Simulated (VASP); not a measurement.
# Li (I4/mmm) in VASP: relaxation of cell and atoms with PBEsol

Aim: the relaxation of cell and atoms of Li with PBEsol.

Everything below comes from runs of VASP 6.6.1. Logs are shortened: lines on timing, memory, paths and dates and some standing lists are left out, and cuts for length are marked.

**1. The cell of the first run**

It takes space group I4/mmm (No. 139, tetragonal). Conventional cell: a = 2.831 Å, b = 2.831 Å, c = 2.664 Å, α = 90.00°, β = 90.00°, γ = 90.00°. Li (site symmetry 4/mmm) has 14 Li at 2.40 to 2.83 Å within 3.2 Å.

**2. Relaxation of cell and atoms, PBEsol**

Contents of INCAR:

```
PREC = Accurate ; ENCUT = 750
EDIFF = 1E-7 ; ISMEAR = 0
SIGMA = 0.1 ; LREAL = False
LASPH = True ; NELM = 120
ALGO = Normal ; ISIF = 3
LWAVE = False ; LCHARG = False
GGA = PS ; IBRION = 2
NSW = 80 ; EDIFFG = -0.05
GGA_COMPAT = False ; NELMIN = 4
```

Contents of KPOINTS:

```
regular mesh
0
Gamma
  10 10 10
```

Contents of POSCAR:

```
Li
1.0
   -1.4155618124      1.4155618124      1.3322159546
    1.4155618124     -1.4155618124      1.3322159546
    1.4155618124      1.4155618124     -1.3322159546
Li
1
Direct
    0.0000000000      0.0000000000      0.0000000000
```

Potentials or basis: VASP PAW PBE potentials, release 64 (Li_sv).

Command:

```console
> cat potpaw_PBE.64/Li_sv/POTCAR > POTCAR
> mpirun -np 1 vasp_std > vasp.out
```

OUTCAR:

```text
PREC = Accurate
   ENCUT = 750
   EDIFF = 1E-7
   ISMEAR = 0
   LREAL = False
   LASPH = True
   NELM = 120
   ISIF = 3
   GGA = PS
   IBRION = 2
   NSW = 80
   EDIFFG = -0.05
   NELMIN = 4

 ion  position               nearest neighbor table
   1  0.000  0.000  0.000-

  LATTYP: Found a body centered tetragonal cell.
 ALAT       =     2.8311236248
 C/A-ratio  =     0.9411217108

  Lattice vectors:

 A1 = (  -1.4155618124,   1.4155618124,   1.3322159546)
 A2 = (   1.4155618124,  -1.4155618124,   1.3322159546)
 A3 = (   1.4155618124,   1.4155618124,  -1.3322159546)

Analysis of symmetry for initial positions (statically):
=====================================================================
 Subroutine PRICEL returns:
 Original cell was already a primitive cell.

 Routine SETGRP: Setting up the symmetry group for a
 body centered tetragonal supercell.

 Subroutine GETGRP returns: Found 16 space group operations
 (whereof 16 operations were pure point group operations)
 out of a pool of 16 trial point group operations.

The static configuration has the point symmetry D_4h.

Analysis of symmetry for dynamics (positions and initial velocities):
=====================================================================
 Subroutine PRICEL returns:
 Original cell was already a primitive cell.

 Routine SETGRP: Setting up the symmetry group for a
 body centered tetragonal supercell.

 Subroutine GETGRP returns: Found 16 space group operations
 (whereof 16 operations were pure point group operations)
 out of a pool of 16 trial point group operations.

The dynamic configuration has the point symmetry D_4h.

 Subroutine INISYM returns: Found 16 space group operations
 (whereof 16 operations are pure point group operations),
 and found     1 'primitive' translations

----------------------------------------------------------------------------------------

                                     Primitive cell

  volume of cell :      10.6781

  direct lattice vectors                    reciprocal lattice vectors
    -1.415561812  1.415561812  1.332215955     0.000000000  0.353216649  0.375314526
     1.415561812 -1.415561812  1.332215955     0.353216649  0.000000000  0.375314526
     1.415561812  1.415561812 -1.332215955     0.353216649  0.353216649  0.000000000

  length of vectors
     2.404668343  2.404668343  2.404668343     0.515386258  0.515386258  0.499523776

  position of ions in fractional coordinates (direct lattice)
     0.000000000  0.000000000  0.000000000

  ion indices of the primitive-cell ions
   primitive index   ion index
                 1           1

----------------------------------------------------------------------------------------

 KPOINTS: regular mesh

Automatic generation of k-mesh.
 Grid dimensions read from file:
 generate k-points for:   10   10   10

 Generating k-lattice:

  Cartesian coordinates                     Fractional coordinates (reciprocal lattice)
     0.000000000  0.035321665  0.037531453     0.100000000  0.000000000 -0.000000000
     0.035321665  0.000000000  0.037531453     0.000000000  0.100000000 -0.000000000
     0.035321665  0.035321665  0.000000000     0.000000000  0.000000000  0.100000000

  Length of vectors
     0.051538626  0.051538626  0.049952378

  Shift w.r.t. Gamma in fractional coordinates (k-lattice)
     0.000000000  0.000000000  0.000000000

 Subroutine IBZKPT returns following result:
 ===========================================

 Found    102 irreducible k-points:

 Following reciprocal coordinates:
            Coordinates               Weight
  0.000000  0.000000  0.000000      1.000000
  0.100000  0.000000  0.000000      8.000000
  0.200000  0.000000  0.000000      8.000000
  0.300000  0.000000  0.000000      8.000000
  0.400000 -0.000000  0.000000      8.000000
  0.500000  0.000000  0.000000      4.000000
[... 16 lines left out ...]
  0.300000  0.300000 -0.000000      8.000000
  0.400000  0.300000 -0.000000     16.000000
 [... further k-points ...]
   k-points           NKPTS =    102   k-points in BZ     NKDIM =    102   number of bands    NBANDS=      5
   number of dos      NEDOS =    301   number of ions     NIONS =      1
   total plane-waves  NPLWV =  13824
   dimension x,y,z NGX =    24 NGY =   24 NGZ =   24
   dimension x,y,z NGXF=    48 NGYF=   48 NGZF=   48
   ions per type =               1
   NGX,Y,Z   is equivalent  to a cutoff of  16.59, 16.59, 16.59 a.u.
   NGXF,Y,Z  is equivalent  to a cutoff of  33.18, 33.18, 33.18 a.u.
 SYSTEM =  unknown system
   PREC   = accura    normal or accurate (medium, high low for compatibility)
   ISTART =      0    job   : 0-new  1-cont  2-samecut
   ICHARG =      2    charge: 1-file 2-atom 10-const
   ISPIN  =      1    spin polarized calculation?
   LNONCOLLINEAR =      F non collinear calculations
   LSORBIT =      F    spin-orbit coupling
   LASPH  =      T    aspherical Exc in radial PAW
   ENCUT  =  750.0 eV  55.12 Ry    7.42 a.u.   5.37  5.37  5.37*2*pi/ulx,y,z
   NELM   =    120;   NELMIN=  4; NELMDL= -5     # of ELM steps
   EDIFF  = 0.1E-06   stopping-criterion for ELM
   LREAL  =      F    real-space projection
   EDIFFG = -.5E-01   stopping-criterion for IOM
   NSW    =     80    number of steps for IOM
   IBRION =      2    ionic relax: 0-MD 1-quasi-New 2-CG
   NFREE  =      1    steps in history (QN), initial steepest desc. (CG)
   ISIF   =      3    stress and relaxation
   ISYM   =      2    0-nonsym 1-usesym 2-fastsym
   POTIM  = 0.5000    time-step for ionic-motion
   TEBEG  =    0.0;   TEEND  =   0.0 temperature during run
   PSTRESS=    0.0 pullay stress
   NELECT =       3.0000    total number of electrons
   NUPDOWN=      -1.0000    fix difference up-down
   EMIN   =  10.00;   EMAX   =-10.00  energy-range for DOS
   EFERMI =   0.00;   METHOD = LEGACY
   ISMEAR =     0;   SIGMA  =   0.10  broadening in eV -4-tet -1-fermi 0-gaus
   EFERMI_NEDOS =   21; number of points for ismear=-14 and -15
   IALGO  =     38    algorithm
   IMIX   =      4    mixing-type and parameters
     AMIX     =   0.40;   BMIX     =  1.00
     AMIX_MAG =   1.60;   BMIX_MAG =  1.00
  volume/ion in A,a.u.               =      10.68        72.06
  Fermi-wavevector in a.u.,A,eV,Ry     =   1.072221  2.026205 15.642058  1.149659
  Thomas-Fermi vector in A             =   2.207985
   LORBIT       =      0    0 simple, 1 ext, 2 COOP (PROOUT), +10 PAW based schemes
   GGA     = PS    functional components
   LHFCALC =     F    Hartree Fock is set to
   AEXX    =    0.0000 exact exchange contribution
   IVDW    =     0    specifies the selected vdW correction
   LEPSILON=     F    determine dielectric tensor
   LRPA    =     F    only Hartree local field effects (RPA)
 conjugate gradient relaxation of ions
 non-spin polarized calculation
 Gauss-broadening in eV      SIGMA  =   0.10
  energy-cutoff  :      750.00
  volume of cell :       10.68
 maximum number of plane-waves:       510
 NGX is ok and might be reduce to    24
   NGX = 11   NGY = 11   NGZ = 11

--------------------------------------- Ionic step        1  -------------------------------------------

 number of electron       2.9999999 magnetization

 Free energy of the ion-electron system (eV)
  ---------------------------------------------------
  ext. energy  EPLUGINS =         0.00000000
  ---------------------------------------------------
  free energy    TOTEN  =        -1.49038779 eV

  energy without entropy =       -1.48831519  energy(sigma->0) =       -1.48935149

------------------------ aborting loop because EDIFF is reached ----------------------------------------

  FORCE on cell =-STRESS in cart. coord.  units (eV):
  Direction    XX          YY          ZZ          XY          YZ          ZX
  --------------------------------------------------------------------------------------
  -------------------------------------------------------------------------------------
  Total        1.7004105      1.7004105      1.6109677      0.0000000      0.0000000      0.0000000
  in kB      255.1361926    255.1361926    241.7158430      0.0000000      0.0000000      0.0000000
  external PRESSURE =     250.6627427 kB  Pullay stress =       0.0000000 kB

 VOLUME and BASIS-vectors are now :
 -----------------------------------------------------------------------------
  energy-cutoff  :      750.00
  volume of cell :       10.68
      direct lattice vectors                 reciprocal lattice vectors
    -1.415561812  1.415561812  1.332215955     0.000000000  0.353216649  0.375314526
     1.415561812 -1.415561812  1.332215955     0.353216649  0.000000000  0.375314526
     1.415561812  1.415561812 -1.332215955     0.353216649  0.353216649  0.000000000
[... 508 lines left out ...]
 POSITION                                       TOTAL-FORCE (eV/Angst)
 -----------------------------------------------------------------------------------
      0.00000      0.00000      3.58349         0.000000      0.000000      0.000000
 -----------------------------------------------------------------------------------
    total drift:                               -0.000000      0.000000     -0.000000

  FREE ENERGIE OF THE ION-ELECTRON SYSTEM (eV)
  ---------------------------------------------------
  free  energy   TOTEN  =        -1.8476503529 eV

  energy  without entropy=       -1.8438743264  energy(sigma->0) =       -1.84576234

--------------------------------------- Ionic step        5  -------------------------------------------

 number of electron       3.0000002 magnetization

 Free energy of the ion-electron system (eV)
  ---------------------------------------------------
  ext. energy  EPLUGINS =         0.00000000
  ---------------------------------------------------
  free energy    TOTEN  =        -1.94871794 eV

  energy without entropy =       -1.94507441  energy(sigma->0) =       -1.94689617

 E-fermi :   0.6715     XC(G=0):  -7.0793

 val. band max:        0.6678910458   @ k =   0.5000   0.2000   0.0000
 cond. band min:       0.7182305553   @ k =   0.5000   0.5000   0.0000
 fundamental gap:      0.0503395095
 Fermi energy:         0.6714767902

 k-point     1 :       0.0000    0.0000    0.0000
  band No.  band energies     occupation
      1     -45.1784      2.00000
      2      -2.8870      2.00000
      3      15.3505      0.00000
      4      15.3505      0.00000
      5      15.9162      0.00000

 k-point     2 :       0.1000    0.0000    0.0000
  band No.  band energies     occupation
      1     -45.1762      2.00000
      2      -2.6918      2.00000
      3      14.4387      0.00000
      4      14.5628      0.00000
      5      15.1278      0.00000
[... 198 lines left out ...]
 POSITION                                       TOTAL-FORCE (eV/Angst)
 -----------------------------------------------------------------------------------
      0.00000      0.00000     -0.00000         0.000000      0.000000      0.000000
 -----------------------------------------------------------------------------------
    total drift:                               -0.000000     -0.000000      0.000000

  FREE ENERGIE OF THE ION-ELECTRON SYSTEM (eV)
  ---------------------------------------------------
  free  energy   TOTEN  =        -1.9487179352 eV

  energy  without entropy=       -1.9450744106  energy(sigma->0) =       -1.94689617

 reached required accuracy - stopping structural energy minimisation
```

Wall time 32 s (1 thread of AMD EPYC 7R13 (Zen 3), shared host); peak memory 0.1 GiB.

What came out:

```yaml
Free_energy: -1.9487 eV
Relaxed_volume: 19.76 Å³/atom
Relaxed_cell: a = 2.953 Å, b = 2.953 Å, c = 2.953 Å, α = 107.62°, β = 107.62°, γ = 113.24°
Space_group_after_relaxing_to_0.1_Å: I4/mmm (No. 139)
Energy_gained_by_relaxing: 458.3 meV/atom
Ionic_steps: 5
Pressure_after_relaxing: 0.1 GPa
Band_gap_on_the_k_mesh: zero (an odd number of electrons rules out a gap without spin polarisation)
```

Step by step:
| step | energy change (eV) | largest force (eV/Å) | pressure (GPa) | volume (Å³) |
| --- | --- | --- | --- | --- |
| 1 | 0.0000 | 0.0000 | 25.07 | 10.68 |
| 2 | -0.2934 | 0.0000 | 10.61 | 13.47 |
| 3 | -0.4367 | 0.0000 | 2.80 | 17.23 |
| 4 | -0.3573 | 0.0000 | -4.27 | 26.72 |
| 5 | -0.4583 | 0.0000 | 0.11 | 19.76 |

Final structure:
```xyz
1
Lattice="-1.7438 1.7438 1.6249 1.7438 -1.7438 1.6249 1.7438 1.7438 -1.6249" Properties=species:S:1:pos:R:3 pbc="T T T"
Li    0.0000    0.0000    0.0000
```

Caveat: the volume moved by over 15 % at a fixed basis, so the end points are rough; the PAW data sets were made with another functional, which shifts forces and pressure a little.

The gap in the log of VASP goes by the Fermi energy; the results here count the filled bands.